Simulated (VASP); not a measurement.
Write the native input for VASP 6.6.1 that does the following.

* Task: single point
* Functional: r2SCAN
* Potentials or basis: VASP PAW PBE potentials, release 64 (V_sv)
* Cutoff: 520 eV
* k mesh: 11 × 11 × 17
* Occupations: fermi-dirac, width 0.05 eV
* Spin: collinear spin, ferromagnetic start
* Starting moments: [1.0, 1.0, 1.0] μB
* Dipole correction: no
* Further INCAR settings: ALGO = Normal; EDIFF = 1e-07; NBANDS = 30

Crystal: V.

```
V
1.0
     4.60722    0.00000    0.00000
    -2.30361    3.98997    0.00000
     0.00000    0.00000    2.46181
V
3
Direct
  0.00000 0.00000 0.00000
  0.33333 0.66667 0.50000
  0.66667 0.33333 0.50000
```

This isn't the form of V at room conditions, which is bcc.

These files were run (other wordings do the same):

POSCAR

```
V
1.0
    4.6072180223      0.0000000000      0.0000000000
   -2.3036090111      3.9899678480      0.0000000000
    0.0000000000      0.0000000000      2.4618101113
V
3
Direct
    1.0000000000      0.0000000000      0.0000000000
    0.3333333333      0.6666666667      0.5000000000
    0.6666666667      0.3333333333      0.5000000000
```

INCAR.step1

```
  PREC = Accurate
  ENCUT = 520
  ISMEAR = -1
  SIGMA = 0.05
  LREAL = F
  LASPH = T
  NELM = 150
  ISPIN = 2
  MAGMOM = 1 1 1
  LMAXMIX = 4
  NBANDS = 30
  GGA = PE
  ALGO = Normal
  EDIFF = 1E-4
  LWAVE = T
  LCHARG = F
```

INCAR.step2

```
  PREC = Accurate
  ENCUT = 520
  EDIFF = 1E-7
  ISMEAR = -1
  SIGMA = 0.05
  LREAL = F
  LASPH = T
  NELM = 150
  ALGO = Normal
  ISIF = 2
  LWAVE = F
  LCHARG = F
  ISPIN = 2
  MAGMOM = 1 1 1
  LORBIT = 11
  LMAXMIX = 4
  METAGGA = R2SCAN
  LMIXTAU = T
  NBANDS = 30
  ISTART = 1
```

KPOINTS

```
regular mesh
0
Gamma
  11 11 17
```

Potentials or basis: VASP PAW PBE potentials, release 64 (V_sv).

Launch:

```sh
$ cat potpaw_PBE.64/V_sv/POTCAR > POTCAR
$ cp INCAR.step1 INCAR
$ mpirun -np 1 vasp_std > vasp.out
$ cp INCAR.step2 INCAR
$ mpirun -np 1 vasp_std > vasp.out
```

Results of the run:

| Item | Value |
| --- | --- |
| Pressure | -16.6 GPa |
| Net moment | 0.00 μB per cell |
| Valence electrons inside the program's atomic spheres | V 11.43, 11.49 (each value once) |

Caveat: the cell stands under tension; the moments typed at the start vanished in this run; the PAW data sets were made with another functional, which shifts forces and pressure a little.

Run time: 31 min on 1 thread of Oxide Virtual Turin-like Processor (shared host), peak memory 0.34 GiB.
